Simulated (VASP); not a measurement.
Crystal: Ag.

```
Ag
1.0
    -1.65565    1.65565    1.65565
     1.65565   -1.65565    1.65565
     1.65565    1.65565   -1.65565
Ag
1
Direct
  0.00000 0.00000 0.00000
```

This isn't the form of Ag at room conditions, which is fcc.

* Program: VASP 6.6.1
* Task: relaxation of cell and atoms
* Functional: PBEsol-based screened hybrid with 25 % exact exchange
* Potentials or basis: VASP PAW PBE potentials, release 64 (Ag)
* Cutoff: 600 eV
* k mesh: 6 × 6 × 6
* Occupations: fermi-dirac, width 0.05 eV
* Spin: no spin polarisation

At the start: pressure -5.2 GPa; volume 18.15 Å³/atom.

Task: Where does the relaxation end?

Result: Over 3 steps the energy falls by 20.0 meV/atom and the volume is 17.03 Å³/atom (-6.2 %); space group Im-3m (No. 229, to 0.1 Å) before and after.

The path:
```csv
step,energy change (eV),largest force (eV/Å),pressure (GPa),volume (Å³)
1,0.0000,0.0000,-5.19,18.15
2,-0.0170,0.0000,2.51,16.65
3,-0.0200,0.0000,0.03,17.03
```

Final structure:
```cif
data_structure
_symmetry_space_group_name_H-M 'P 1'
_symmetry_Int_Tables_number 1
_cell_length_a 2.8073
_cell_length_b 2.8073
_cell_length_c 2.8073
_cell_angle_alpha 109.471
_cell_angle_beta 109.471
_cell_angle_gamma 109.471
_cell_volume 17.03
loop_
_atom_site_label
_atom_site_type_symbol
_atom_site_fract_x
_atom_site_fract_y
_atom_site_fract_z
_atom_site_occupancy
Ag1 Ag 0.00000 0.00000 0.00000 1
```

Caveat: the k points lie up to 0.46 Å⁻¹ apart in the final cell, too coarse for converged energies and pressures of a metal; the PAW data sets were made with another functional, which shifts forces and pressure a little.

The VASP run behind this needed 14 min on one MPI rank of Intel Xeon 6975P-C (Granite Rapids). Launch command: `mpirun -np 1 vasp_std > vasp.out`. The host was shared, so the time is rough.
